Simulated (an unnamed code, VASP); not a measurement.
**MgO in VASP and in the unnamed code**

Contents of POSCAR:

```
MgO
1.0
    0.0000000000      2.1021674155      2.1231890896
    2.1021674155      0.0000000000      2.1231890896
    2.1021674155      2.1021674155      0.0000000000
Mg O
1 1
Direct
    0.0000000000      0.0000000000      0.0000000000
    0.5000000000      0.5000000000      0.5000000000
```

INCAR.step1

```
SYSTEM = MgO
ALGO     = Normal         ! electronic algorithm
EDIFF    = 1E-5           ! SCF threshold, eV
ENCUT    = 920            ! plane-wave cutoff, eV
GGA      = PE             ! functional
GGA_COMPAT= .FALSE.      
ISMEAR   = 0              ! smearing method
LASPH    = .TRUE.         ! aspherical terms in the spheres
LCHARG   = .FALSE.        ! write CHGCAR
LREAL    = .FALSE.        ! projectors in reciprocal space
LWAVE    = .TRUE.         ! write WAVECAR
NBANDS   = 15             ! bands
NELM     = 120            ! most SCF steps
PREC     = Accurate       ! precision mode
SIGMA    = 0.01           ! smearing width, eV
```

The input INCAR.step2:

```
SYSTEM = MgO
ALGO     = Normal         ! electronic algorithm
EDIFF    = 1E-6           ! SCF threshold, eV
ENCUT    = 920            ! plane-wave cutoff, eV
GGA_COMPAT= .FALSE.      
ISIF     = 2              ! what is computed and relaxed
ISMEAR   = 0              ! smearing method
ISTART   = 1            
LASPH    = .TRUE.         ! aspherical terms in the spheres
LCHARG   = .FALSE.        ! write CHGCAR
LMIXTAU  = .TRUE.       
LREAL    = .FALSE.        ! projectors in reciprocal space
LWAVE    = .FALSE.        ! write WAVECAR
METAGGA  = R2SCAN         ! meta-GGA
NBANDS   = 15             ! bands
NELM     = 120            ! most SCF steps
PREC     = Accurate       ! precision mode
SIGMA    = 0.01           ! smearing width, eV
```

KPOINTS

```
k-points
0
G
  10 10 10
  0 0 0
```

Input for the unnamed code:

```yaml
crystal:
  lattice:
    - [0.0, 2.1021674155, 2.1231890896]
    - [2.1021674155, 0.0, 2.1231890896]
    - [2.1021674155, 2.1021674155, 0.0]
  atoms:
    - { symbol: Mg, position: [0.0, 0.0, 0.0] }
    - { symbol: O, position: [0.5, 0.5, 0.5] }
kpoints:
  mp_grid: { grid: [10, 10, 10] }
  band_path:
    path:
      - [0.0, 0.0, 0.0]
      - [0.5, 0.0, 0.5]
      - [0.625, 0.25, 0.625]
      - [0.375, 0.375, 0.75]
      - [0.5, 0.5, 0.5]
      - [0.5, 0.25, 0.75]
    npoints: 1
hamiltonian:
  xc: r2scan
scf:
  occupations: { method: fixed }
  n_extra_bands: 4
output:
  forces: true
  stress: true
  eigenvalues: true
```

Change from the starting cell: uniaxial_z strain +1.0%.

Alike in both runs: task single point; functional r2SCAN; k mesh 10 × 10 × 10; no spin polarisation.

```csv
,VASP,unnamed code
version,VASP 6.6.1,unnamed code
potentials or method,"VASP PAW PBE potentials, release 64 (Mg_sv, O)","plane waves, PAW"
plane-wave cutoff (eV),920,500
occupations,"gaussian, width 0.01 eV",fixed
valence electrons in the cell,16,16
```

```tsv
	VASP	unnamed code	unnamed code less VASP
gap on the k mesh at the Fermi level (eV)	5.59	5.57	-0.017
pressure (GPa)	-1.1	-1.6	-0.50
traceless stress, the component that is largest in VASP (GPa)	-1.35	-1.33	+0.020
```

VASP's potentials were made for PBE, not for r2SCAN.

Time and hardware:

- unnamed code: 1.6 s of wall time on 2 threads of an AMD EPYC 7R13 (Zen 3), started by `dft run input.yaml --threads 2 --pin off --max-ram 29491MiB --backend cpu --events-out ev --progress --plain --runs-dir out`.

Each time is that of a single run on a shared host, so it is rough. A run may also have computed things that aren't shown. The unnamed code was a development build.
